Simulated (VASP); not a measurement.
# MnS (Fm-3m) in VASP: a series of runs

MnS is run at these levels: PBE; tasks: single point.

Program: VASP 6.6.1. These are calculated values, not measurements. Logs are shortened: lines on timing, memory, paths and dates and some standing lists are left out, and cuts for length are marked.

## 1. The cell of the first run

Symmetry: Fm-3m, No. 225, cubic system. Conventional cell: a = 4.754 Å, b = 4.754 Å, c = 4.754 Å, α = 90.00°, β = 90.00°, γ = 90.00°. Within 3.1 Å of Mn (site symmetry m-3m) lie 6 S at 2.38 Å. S (site symmetry m-3m) has 6 Mn at 2.38 Å within 3.1 Å.

## 2. Single point, PBE (volume scaled by 1.040)

Input file INCAR:

```
SYSTEM = MnS
  ALGO = Normal
  EDIFF = 1E-7
  ENCUT = 520
  GGA = PE
  ISIF = 2
  ISMEAR = 0
  LASPH = .True.
  LCHARG = .False.
  LREAL = .False.
  LWAVE = .False.
  NBANDS = 16
  NELM = 80
  PREC = Accurate
  SIGMA = 0.05
```

Input file KPOINTS:

```
k-points
0
Gamma
  12 12 12
  0 0 0
```

Input file POSCAR:

```
MnS
1.0
    0.0000000000      2.3768646397      2.3768646397
    2.3768646397      0.0000000000      2.3768646397
    2.3768646397      2.3768646397      0.0000000000
Mn S
1 1
Direct
    0.0000000000      0.0000000000      0.0000000000
    0.5000000000      0.5000000000      0.5000000000
```

Potentials or basis: VASP PAW PBE potentials, release 64 (Mn_pv, S).

Started as:

```console
$ cat potpaw_PBE.64/Mn_pv/POTCAR potpaw_PBE.64/S/POTCAR > POTCAR
$ mpirun -np 1 vasp_std > vasp.out
```

OUTCAR:

```text
SYSTEM = MnS
   EDIFF = 1E-7
   ENCUT = 520
   GGA = PE
   ISIF = 2
   ISMEAR = 0
   LASPH = .True.
   LREAL = .False.
   NELM = 80
   PREC = Accurate

 ion  position               nearest neighbor table
   1  0.000  0.000  0.000-   2 2.38   2 2.38   2 2.38   2 2.38   2 2.38   2 2.38
   2  0.500  0.500  0.500-   1 2.38   1 2.38   1 2.38   1 2.38   1 2.38   1 2.38

  LATTYP: Found a face centered cubic cell.
 ALAT       =     4.7537292794

  Lattice vectors:

 A1 = (   0.0000000000,   2.3768646397,   2.3768646397)
 A2 = (   2.3768646397,   0.0000000000,   2.3768646397)
 A3 = (   2.3768646397,   2.3768646397,   0.0000000000)

Analysis of symmetry for initial positions (statically):
=====================================================================
 Subroutine PRICEL returns:
 Original cell was already a primitive cell.

 Routine SETGRP: Setting up the symmetry group for a
 face centered cubic supercell.

 Subroutine GETGRP returns: Found 48 space group operations
 (whereof 48 operations were pure point group operations)
 out of a pool of 48 trial point group operations.

The static configuration has the point symmetry O_h .

Analysis of symmetry for dynamics (positions and initial velocities):
=====================================================================
 Subroutine PRICEL returns:
 Original cell was already a primitive cell.

 Routine SETGRP: Setting up the symmetry group for a
 face centered cubic supercell.

 Subroutine GETGRP returns: Found 48 space group operations
 (whereof 48 operations were pure point group operations)
 out of a pool of 48 trial point group operations.

The dynamic configuration has the point symmetry O_h .

 Subroutine INISYM returns: Found 48 space group operations
 (whereof 48 operations are pure point group operations),
 and found     1 'primitive' translations

----------------------------------------------------------------------------------------

                                     Primitive cell

  volume of cell :      26.8561

  direct lattice vectors                    reciprocal lattice vectors
     0.000000000  2.376864640  2.376864640    -0.210361159  0.210361159  0.210361159
     2.376864640  0.000000000  2.376864640     0.210361159 -0.210361159  0.210361159
     2.376864640  2.376864640  0.000000000     0.210361159  0.210361159 -0.210361159

  length of vectors
[... 80 lines left out ...]
   ENCUT  =  520.0 eV  38.22 Ry    6.18 a.u.   6.25  6.25  6.25*2*pi/ulx,y,z
   NELM   =     80;   NELMIN=  2; NELMDL= -5     # of ELM steps
   EDIFF  = 0.1E-06   stopping-criterion for ELM
   LREAL  =      F    real-space projection
   EDIFFG = 0.1E-05   stopping-criterion for IOM
   NSW    =      0    number of steps for IOM
   IBRION =     -1    ionic relax: 0-MD 1-quasi-New 2-CG
   NFREE  =      0    steps in history (QN), initial steepest desc. (CG)
   ISIF   =      2    stress and relaxation
   ISYM   =      2    0-nonsym 1-usesym 2-fastsym
   POTIM  = 0.5000    time-step for ionic-motion
   TEBEG  =    0.0;   TEEND  =   0.0 temperature during run
   PSTRESS=    0.0 pullay stress
   NELECT =      19.0000    total number of electrons
   NUPDOWN=      -1.0000    fix difference up-down
   EMIN   =  10.00;   EMAX   =-10.00  energy-range for DOS
   EFERMI =   0.00;   METHOD = LEGACY
   ISMEAR =     0;   SIGMA  =   0.05  broadening in eV -4-tet -1-fermi 0-gaus
   EFERMI_NEDOS =   21; number of points for ismear=-14 and -15
   IALGO  =     38    algorithm
   IMIX   =      4    mixing-type and parameters
     AMIX     =   0.40;   BMIX     =  1.00
     AMIX_MAG =   1.60;   BMIX_MAG =  1.00
  volume/ion in A,a.u.               =      13.43        90.62
  Fermi-wavevector in a.u.,A,eV,Ry     =   1.458741  2.756621 28.952189  2.127926
  Thomas-Fermi vector in A             =   2.575390
   LORBIT       =      0    0 simple, 1 ext, 2 COOP (PROOUT), +10 PAW based schemes
   GGA     = PE    functional components
   LHFCALC =     F    Hartree Fock is set to
   AEXX    =    0.0000 exact exchange contribution
   IVDW    =     0    specifies the selected vdW correction
   LEPSILON=     F    determine dielectric tensor
   LRPA    =     F    only Hartree local field effects (RPA)
 non-spin polarized calculation
 Gauss-broadening in eV      SIGMA  =   0.05
  energy-cutoff  :      520.00
  volume of cell :       26.86
 maximum number of plane-waves:       745
 NGX is ok and might be reduce to    28
   NGX = 13   NGY = 13   NGZ = 13

 number of electron      18.9999998 magnetization

 Free energy of the ion-electron system (eV)
  ---------------------------------------------------
  ext. energy  EPLUGINS =         0.00000000
  ---------------------------------------------------
  free energy    TOTEN  =       -12.80582501 eV

  energy without entropy =      -12.79230082  energy(sigma->0) =      -12.79906292

 E-fermi :   9.4596     XC(G=0): -12.1346

 val. band max:        9.4573634242   @ k =  -0.3333   0.1667   0.0000
 cond. band min:       9.4602168711   @ k =  -0.4167   0.3333   0.1667
 fundamental gap:      0.0028534469
 Fermi energy:         9.4595921283

 k-point     1 :       0.0000    0.0000    0.0000
  band No.  band energies     occupation
      1     -38.4671      2.00000
      2     -38.4671      2.00000
      3     -38.4671      2.00000
      4      -6.7339      2.00000
      5       7.6909      2.00000
      6       7.6909      2.00000
[... 433 lines left out ...]
      3     -38.4732      2.00000
      4      -4.5674      2.00000
      5       1.7161      2.00000
      6       4.1876      2.00000
[... 8 lines left out ...]
     15      17.3879      0.00000
     16      20.3599      0.00000

 [... further k-points ...]

------------------------ aborting loop because EDIFF is reached ----------------------------------------

  FORCE on cell =-STRESS in cart. coord.  units (eV):
  Direction    XX          YY          ZZ          XY          YZ          ZX
  --------------------------------------------------------------------------------------
  -------------------------------------------------------------------------------------
  Total       -0.9163985     -0.9163985     -0.9163985      0.0000000      0.0000000      0.0000000
  in kB      -54.6703216    -54.6703216    -54.6703216      0.0000000      0.0000000      0.0000000
  external PRESSURE =     -54.6703216 kB  Pullay stress =       0.0000000 kB

 VOLUME and BASIS-vectors are now :
 -----------------------------------------------------------------------------
  energy-cutoff  :      520.00
  volume of cell :       26.86
      direct lattice vectors                 reciprocal lattice vectors
     0.000000000  2.376864640  2.376864640    -0.210361159  0.210361159  0.210361159
     2.376864640  0.000000000  2.376864640     0.210361159 -0.210361159  0.210361159
     2.376864640  2.376864640  0.000000000     0.210361159  0.210361159 -0.210361159

 POSITION                                       TOTAL-FORCE (eV/Angst)
 -----------------------------------------------------------------------------------
      0.00000      0.00000      0.00000         0.000000      0.000000      0.000000
      2.37686      2.37686      2.37686        -0.000000     -0.000000     -0.000000
 -----------------------------------------------------------------------------------
    total drift:                               -0.000000      0.000000      0.000000

  FREE ENERGIE OF THE ION-ELECTRON SYSTEM (eV)
  ---------------------------------------------------
  free  energy   TOTEN  =       -12.8058250108 eV

  energy  without entropy=      -12.7923008246  energy(sigma->0) =      -12.79906292
```

Wall time 25 s (1 thread of AMD EPYC 9R45 (Zen 5), shared host); peak memory 0.14 GiB.

What came out:

```
Free energy : -12.8058 eV
Pressure    : -5.5 GPa
```

Levels at points of the mesh, in eV from the Fermi level:
```
           k point  band 7  band 8  band 9  band 10  band 11  band 12
(0.00, 0.00, 0.00)   -1.77   -1.55   -1.55    -1.55    -1.40    -1.40
(0.50, 0.00, 0.00)   -4.81   -0.30   -0.30     0.14     3.15     3.15
(0.50, 0.50, 0.00)   -3.86   -2.87   -0.85     0.00     0.00     0.62
```

Caveat: the cell differs from its parent crystal (volume scaled by 1.040); the run has no spin polarisation; semilocal functionals often make such compounds metallic where correlation or magnetic order opens a gap, which also shifts bond lengths.

## 3. Single point, PBE

This run uses another cell than the first one, of 15.90 Å³/atom, 1.184 times its volume.

Input file INCAR:

```
  ALGO = Normal
  EDIFF = 1E-7
  ENCUT = 520
  GGA = PE
  ISIF = 2
  ISMEAR = 0
  LASPH = T
  LCHARG = F
  LREAL = F
  LWAVE = F
  NBANDS = 16
  NELM = 80
  PREC = Accurate
  SIGMA = 0.05
```

Input file KPOINTS:

```
k-points
0
Gamma
  12 12 12
```

Input file POSCAR:

```
MnS
1.0
    0.0000000000      2.5146171022      2.5146171022
    2.5146171022      0.0000000000      2.5146171022
    2.5146171022      2.5146171022      0.0000000000
Mn S
1 1
Direct
    0.0000000000      0.0000000000      0.0000000000
    0.5000000000      0.5000000000      0.5000000000
```

Potentials or basis: VASP PAW PBE potentials, release 64 (Mn_pv, S).

Started as:

```console
$ cat potpaw_PBE.64/Mn_pv/POTCAR potpaw_PBE.64/S/POTCAR > POTCAR
$ mpirun -np 1 vasp_std > vasp.out
```

Run time: 27 s. Hardware: 1 thread of AMD EPYC 9R45 (Zen 5), shared host; peak memory 0.14 GiB.

Results (log left out):

```yaml
Free_energy: -12.3757 eV
Pressure: -19.8 GPa
```

Levels at points of the mesh, in eV from the Fermi level:
```csv
k point,band 6,band 7,band 8,band 9,band 10,band 11,band 12,band 13
"(0.00, 0.00, 0.00)",-1.73,-1.73,-1.10,-1.10,-1.10,-1.00,-1.00,3.39
"(0.50, 0.00, 0.00)",-4.06,-4.06,-0.21,-0.21,0.09,2.42,2.42,3.60
"(0.50, 0.50, 0.00)",-3.42,-3.42,-2.05,-0.60,0.01,0.01,0.43,2.31
```

Caveat: the run has no spin polarisation; semilocal functionals often make such compounds metallic where correlation or magnetic order opens a gap, which also shifts bond lengths. With open d or f shells a metallic result of PBE can be an artefact of self-interaction; +U or a hybrid may open a gap.
